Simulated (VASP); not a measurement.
# MgO (R-3m) in VASP: further runs

The runs below take MgO through single point, relaxation of the atoms, with LDA.

All numbers are computed with VASP 6.6.1; they aren't measurements. Logs are shortened: lines on timing, memory, paths and dates and some standing lists are left out, and cuts for length are marked.

### 1 The cell of the first run

It takes space group R-3m (No. 166, trigonal). Conventional cell: a = 2.898 Å, b = 2.898 Å, c = 7.205 Å, α = 90.00°, β = 90.00°, γ = 120.00°. Mg (site symmetry -3m) has 6 O at 2.06 Å within 2.7 Å. Within 2.7 Å of O (site symmetry -3m) lie 6 Mg at 2.06 Å.

### 2 Single point, LDA (strained cell)

The input, INCAR:

```
SYSTEM = MgO
PREC = Accurate
ENCUT = 600
EDIFF = 1E-6
ISMEAR = 0
SIGMA = 0.02
LREAL = .False.
LASPH = .True.
NELM = 120
ALGO = Normal
ISIF = 2
LWAVE = .False.
LCHARG = .True.
LELF = .True.
LVHAR = .True.
NBANDS = 11
GGA_COMPAT = .False.
```

The input, KPOINTS:

```
Automatic mesh
0
Gamma
  9 9 9
  0 0 0
```

The input, POSCAR:

```
MgO
1.0
    0.0205396818      2.0696618145      2.0696618145
    2.0696618145      0.0205396818      2.0696618145
    2.0696618145      2.0696618145      0.0205396818
Mg O
1 1
Direct
    0.0000000000      0.0000000000      0.0000000000
    0.5000000000      0.5000000000      0.5000000000
```

Potentials or basis: VASP PAW LDA potentials, release 64 (Mg, O).

Launch:

```sh
> cat potpaw_LDA.64/Mg/POTCAR potpaw_LDA.64/O/POTCAR > POTCAR
> mpirun -np 1 vasp_std > vasp.out
```

OUTCAR:

```text
SYSTEM = MgO
   PREC = Accurate
   ENCUT = 600
   EDIFF = 1E-6
   ISMEAR = 0
   LREAL = .False.
   LASPH = .True.
   NELM = 120
   ISIF = 2

 ion  position               nearest neighbor table
   1  0.000  0.000  0.000-   2 2.06   2 2.06   2 2.06   2 2.06   2 2.06   2 2.06
   2  0.500  0.500  0.500-   1 2.06   1 2.06   1 2.06   1 2.06   1 2.06   1 2.06

  LATTYP: Found a trigonal (rhomboedric) cell.
 ALAT       =     2.9270158748
 COS(alpha) =     0.5098990632

  Lattice vectors:

 A1 = (   0.0205396818,   2.0696618145,   2.0696618145)
 A2 = (   2.0696618145,   0.0205396818,   2.0696618145)
 A3 = (   2.0696618145,   2.0696618145,   0.0205396818)

Analysis of symmetry for initial positions (statically):
=====================================================================
 Subroutine PRICEL returns:
 Original cell was already a primitive cell.

 Routine SETGRP: Setting up the symmetry group for a
 trigonal (rhombohedral) supercell.

 Subroutine GETGRP returns: Found 12 space group operations
 (whereof 12 operations were pure point group operations)
 out of a pool of 12 trial point group operations.

The static configuration has the point symmetry D_3d.

Analysis of symmetry for dynamics (positions and initial velocities):
=====================================================================
 Subroutine PRICEL returns:
 Original cell was already a primitive cell.

 Routine SETGRP: Setting up the symmetry group for a
 trigonal (rhombohedral) supercell.

 Subroutine GETGRP returns: Found 12 space group operations
 (whereof 12 operations were pure point group operations)
 out of a pool of 12 trial point group operations.

The dynamic configuration has the point symmetry D_3d.

 Subroutine INISYM returns: Found 12 space group operations
 (whereof 12 operations are pure point group operations),
 and found     1 'primitive' translations

----------------------------------------------------------------------------------------

                                     Primitive cell

  volume of cell :      17.4669

  direct lattice vectors                    reciprocal lattice vectors
     0.020539682  2.069661814  2.069661814    -0.245211735  0.242802124  0.242802124
     2.069661814  0.020539682  2.069661814     0.242802124 -0.245211735  0.242802124
     2.069661814  2.069661814  0.020539682     0.242802124  0.242802124 -0.245211735

  length of vectors
     2.927015875  2.927015875  2.927015875     0.421941392  0.421941392  0.421941392

  position of ions in fractional coordinates (direct lattice)
     0.000000000  0.000000000  0.000000000
     0.500000000  0.500000000  0.500000000

  ion indices of the primitive-cell ions
[... 86 lines left out ...]
   NELECT =       8.0000    total number of electrons
   NUPDOWN=      -1.0000    fix difference up-down
   EMIN   =  10.00;   EMAX   =-10.00  energy-range for DOS
   EFERMI =   0.00;   METHOD = LEGACY
   ISMEAR =     0;   SIGMA  =   0.02  broadening in eV -4-tet -1-fermi 0-gaus
   EFERMI_NEDOS =   21; number of points for ismear=-14 and -15
   IALGO  =     38    algorithm
   IMIX   =      4    mixing-type and parameters
     AMIX     =   0.40;   BMIX     =  1.00
     AMIX_MAG =   1.60;   BMIX_MAG =  1.00
  volume/ion in A,a.u.               =       8.73        58.94
  Fermi-wavevector in a.u.,A,eV,Ry     =   1.261924  2.384691 21.666632  1.592453
  Thomas-Fermi vector in A             =   2.395358
   LORBIT       =      0    0 simple, 1 ext, 2 COOP (PROOUT), +10 PAW based schemes
   GGA     = CA    functional components
   LHFCALC =     F    Hartree Fock is set to
   AEXX    =    0.0000 exact exchange contribution
   IVDW    =     0    specifies the selected vdW correction
   LEPSILON=     F    determine dielectric tensor
   LRPA    =     F    only Hartree local field effects (RPA)
 non-spin polarized calculation
 Gauss-broadening in eV      SIGMA  =   0.02
  energy-cutoff  :      600.00
  volume of cell :       17.47
 maximum number of plane-waves:       594
   NGX = 11   NGY = 11   NGZ = 11

 number of electron       7.9999997 magnetization

 Free energy of the ion-electron system (eV)
  ---------------------------------------------------
  ext. energy  EPLUGINS =         0.00000000
  ---------------------------------------------------
  free energy    TOTEN  =       -13.44201418 eV

  energy without entropy =      -13.44201418  energy(sigma->0) =      -13.44201418

 E-fermi :   3.5378     XC(G=0): -11.9202

 val. band max:        3.4500129340   @ k =   0.0000   0.0000   0.0000
 cond. band min:       8.7471094548   @ k =   0.0000   0.0000   0.0000
 fundamental gap:      5.2970965208
 Fermi energy:         3.5378111249

 k-point     1 :       0.0000    0.0000    0.0000
  band No.  band energies     occupation
      1     -13.9594      2.00000
      2       3.3276      2.00000
      3       3.4500      2.00000
      4       3.4500      2.00000
      5       8.7471      0.00000
      6      19.0065      0.00000
      7      19.4522      0.00000
      8      19.4522      0.00000
      9      23.4993      0.00000
     10      25.2368      0.00000
     11      25.2368      0.00000
[... 309 lines left out ...]
 k-point    24 :       0.4444    0.4444   -0.0000
  band No.  band energies     occupation
      1     -12.1876      2.00000
      2      -0.9477      2.00000
      3       1.9118      2.00000
      4       2.0398      2.00000
      5      12.4532      0.00000
      6      13.8648      0.00000
      7      17.0174      0.00000
      8      22.8709      0.00000
      9      23.0751      0.00000
     10      30.0377      0.00000
     11      30.4452      0.00000

 [... further k-points ...]

------------------------ aborting loop because EDIFF is reached ----------------------------------------

  FORCE on cell =-STRESS in cart. coord.  units (eV):
  Direction    XX          YY          ZZ          XY          YZ          ZX
  --------------------------------------------------------------------------------------
  -------------------------------------------------------------------------------------
  Total        0.3718060      0.3718060      0.3718060     -0.1770888     -0.1770888     -0.1770888
  in kB       34.1045400     34.1045400     34.1045400    -16.2437773    -16.2437773    -16.2437773
  external PRESSURE =      34.1045400 kB  Pullay stress =       0.0000000 kB

 VOLUME and BASIS-vectors are now :
 -----------------------------------------------------------------------------
  energy-cutoff  :      600.00
  volume of cell :       17.47
      direct lattice vectors                 reciprocal lattice vectors
     0.020539682  2.069661814  2.069661814    -0.245211735  0.242802124  0.242802124
     2.069661814  0.020539682  2.069661814     0.242802124 -0.245211735  0.242802124
     2.069661814  2.069661814  0.020539682     0.242802124  0.242802124 -0.245211735

 POSITION                                       TOTAL-FORCE (eV/Angst)
 -----------------------------------------------------------------------------------
      0.00000      0.00000      0.00000         0.000000     -0.000000      0.000000
      2.07993      2.07993      2.07993        -0.000000      0.000000     -0.000000
 -----------------------------------------------------------------------------------
    total drift:                               -0.000000     -0.000000      0.000000

  FREE ENERGIE OF THE ION-ELECTRON SYSTEM (eV)
  ---------------------------------------------------
  free  energy   TOTEN  =       -13.4420141804 eV

  energy  without entropy=      -13.4420141804  energy(sigma->0) =      -13.44201418
```

OSZICAR:

```text
N       E                     dE             d eps       ncg     rms          rms(c)
DAV:   1     0.147165452809E+02    0.14717E+02   -0.50741E+03  2230   0.731E+02
DAV:   2    -0.144480453793E+02   -0.29165E+02   -0.28529E+02  2149   0.149E+02
DAV:   3    -0.150357072081E+02   -0.58766E+00   -0.58722E+00  2233   0.177E+01
DAV:   4    -0.150371954339E+02   -0.14882E-02   -0.14882E-02  2032   0.960E-01
DAV:   5    -0.150371995126E+02   -0.40787E-05   -0.40786E-05  2179   0.479E-02    0.713E+00
DAV:   6    -0.135030537943E+02    0.15341E+01   -0.83725E+00  1918   0.161E+01    0.215E+00
DAV:   7    -0.134658963095E+02    0.37157E-01   -0.50963E-02  2107   0.210E+00    0.128E+00
DAV:   8    -0.134424016980E+02    0.23495E-01   -0.26075E-02  1990   0.168E+00    0.207E-01
DAV:   9    -0.134421304219E+02    0.27128E-03   -0.31554E-04  2155   0.133E-01    0.125E-01
DAV:  10    -0.134420147937E+02    0.11563E-03   -0.28744E-04  2080   0.144E-01    0.603E-03
DAV:  11    -0.134420141804E+02    0.61326E-06   -0.37148E-06  2080   0.112E-02
   1 F= -.13442014E+02 E0= -.13442014E+02  d E =-.132232E-12
```

It took 12 s on 1 thread of Intel Xeon 8481C, shared host; peak memory 0.14 GiB.

What came out:

| Quantity | Value |
| --- | --- |
| Free energy | -13.4420 eV |
| Pressure | 3.4 GPa |
| Band gap on the k mesh | 5.30 eV |

Stress tensor (GPa, compression positive):
```
 3.41 -1.62 -1.62
-1.62  3.41 -1.62
-1.62 -1.62  3.41
```

Levels at points of the mesh, in eV from the valence-band top:
| k point | band 1 | band 2 | band 3 | band 4 | band 5 | band 6 | band 7 | band 8 | band 9 |
| --- | --- | --- | --- | --- | --- | --- | --- | --- | --- |
| (0.00, 0.00, 0.00) | -17.41 | -0.12 | 0.00 | 0.00 | 5.30 | 15.56 | 16.00 | 16.00 | 20.05 |

Caveat: the cell differs from its parent crystal (strained cell); the cell stands under pressure.

### 3 Single point, LDA (strained cell)

The input, INCAR:

```
PREC = Accurate ; ENCUT = 600
EDIFF = 1E-6 ; ISMEAR = 0
SIGMA = 0.02 ; LREAL = False
LASPH = True ; NELM = 120
ALGO = Normal ; ISIF = 2
LWAVE = False ; LCHARG = False
GGA = CA ; NBANDS = 11
GGA_COMPAT = False
```

The input, KPOINTS:

```
Automatic mesh
0
Gamma
  9 9 9
```

The input, POSCAR:

```
MgO
1.0
    0.0285694394      2.0776915720      2.0776915720
    2.0776915720      0.0285694394      2.0776915720
    2.0776915720      2.0776915720      0.0285694394
Mg O
1 1
Direct
    0.0000000000      0.0000000000      0.0000000000
    0.5000000000      0.5000000000      0.5000000000
```

Potentials or basis: VASP PAW LDA potentials, release 64 (Mg, O).

Launch:

```sh
> cat potpaw_LDA.64/Mg/POTCAR potpaw_LDA.64/O/POTCAR > POTCAR
> mpirun -np 1 vasp_std > vasp.out
```

OUTCAR:

```text
PREC = Accurate
   ENCUT = 600
   EDIFF = 1E-6
   ISMEAR = 0
   LREAL = False
   LASPH = True
   NELM = 120
   ISIF = 2
   GGA = CA

 ion  position               nearest neighbor table
   1  0.000  0.000  0.000-   2 2.06   2 2.06   2 2.06   2 2.06   2 2.06   2 2.06
   2  0.500  0.500  0.500-   1 2.06   1 2.06   1 2.06   1 2.06   1 2.06   1 2.06

  LATTYP: Found a trigonal (rhomboedric) cell.
 ALAT       =     2.9384384883
 COS(alpha) =     0.5137020032

  Lattice vectors:

[... 523 lines left out ...]
------------------------ aborting loop because EDIFF is reached ----------------------------------------

  FORCE on cell =-STRESS in cart. coord.  units (eV):
  Direction    XX          YY          ZZ          XY          YZ          ZX
  --------------------------------------------------------------------------------------
  -------------------------------------------------------------------------------------
  Total        0.2528159      0.2528159      0.2528159     -0.2476355     -0.2476355     -0.2476355
  in kB       23.0564575     23.0564575     23.0564575    -22.5840085    -22.5840085    -22.5840085
  external PRESSURE =      23.0564575 kB  Pullay stress =       0.0000000 kB

 VOLUME and BASIS-vectors are now :
 -----------------------------------------------------------------------------
  energy-cutoff  :      600.00
  volume of cell :       17.57
      direct lattice vectors                 reciprocal lattice vectors
     0.028569439  2.077691572  2.077691572    -0.245673091  0.242340768  0.242340768
     2.077691572  0.028569439  2.077691572     0.242340768 -0.245673091  0.242340768
     2.077691572  2.077691572  0.028569439     0.242340768  0.242340768 -0.245673091

 POSITION                                       TOTAL-FORCE (eV/Angst)
 -----------------------------------------------------------------------------------
      0.00000      0.00000      0.00000         0.000000     -0.000000      0.000000
      2.09198      2.09198      2.09198        -0.000000      0.000000     -0.000000
 -----------------------------------------------------------------------------------
    total drift:                               -0.000000     -0.000000      0.000000

  FREE ENERGIE OF THE ION-ELECTRON SYSTEM (eV)
  ---------------------------------------------------
  free  energy   TOTEN  =       -13.4416506912 eV

  energy  without entropy=      -13.4416506912  energy(sigma->0) =      -13.44165069
```

OSZICAR:

```text
N       E                     dE             d eps       ncg     rms          rms(c)
DAV:   1     0.139401847046E+02    0.13940E+02   -0.51119E+03  2142   0.735E+02
DAV:   2    -0.144910196184E+02   -0.28431E+02   -0.27935E+02  2171   0.145E+02
DAV:   3    -0.150330964430E+02   -0.54208E+00   -0.54163E+00  2261   0.174E+01
DAV:   4    -0.150341656084E+02   -0.10692E-02   -0.10691E-02  2029   0.876E-01
DAV:   5    -0.150341686926E+02   -0.30842E-05   -0.30842E-05  2194   0.443E-02    0.712E+00
DAV:   6    -0.135029123313E+02    0.15313E+01   -0.83998E+00  1930   0.161E+01    0.216E+00
DAV:   7    -0.134656118042E+02    0.37301E-01   -0.52116E-02  2101   0.211E+00    0.129E+00
DAV:   8    -0.134420561809E+02    0.23556E-01   -0.26716E-02  1960   0.170E+00    0.211E-01
DAV:   9    -0.134417714175E+02    0.28476E-03   -0.33388E-04  2179   0.137E-01    0.127E-01
DAV:  10    -0.134416513105E+02    0.12011E-03   -0.30214E-04  2053   0.147E-01    0.604E-03
DAV:  11    -0.134416506912E+02    0.61936E-06   -0.37707E-06  2083   0.113E-02
   1 F= -.13441651E+02 E0= -.13441651E+02  d E =-.381299E-54
```

Wall time 8 s (1 thread of Intel Xeon 8481C, shared host); peak memory 0.14 GiB.

What came out:

```yaml
Free_energy: -13.4417 eV
Pressure: 2.3 GPa
Band_gap_on_the_k_mesh: 5.22 eV
```

Levels at points of the mesh, in eV from the valence-band top:
| k point | band 2 | band 3 | band 4 | band 5 | band 6 | band 7 |
| --- | --- | --- | --- | --- | --- | --- |
| (0.00, 0.00, 0.00) | -0.17 | 0.00 | 0.00 | 5.22 | 15.40 | 16.01 |

Caveat: the cell differs from its parent crystal (strained cell).

(Part 1 of 2 ends here.)
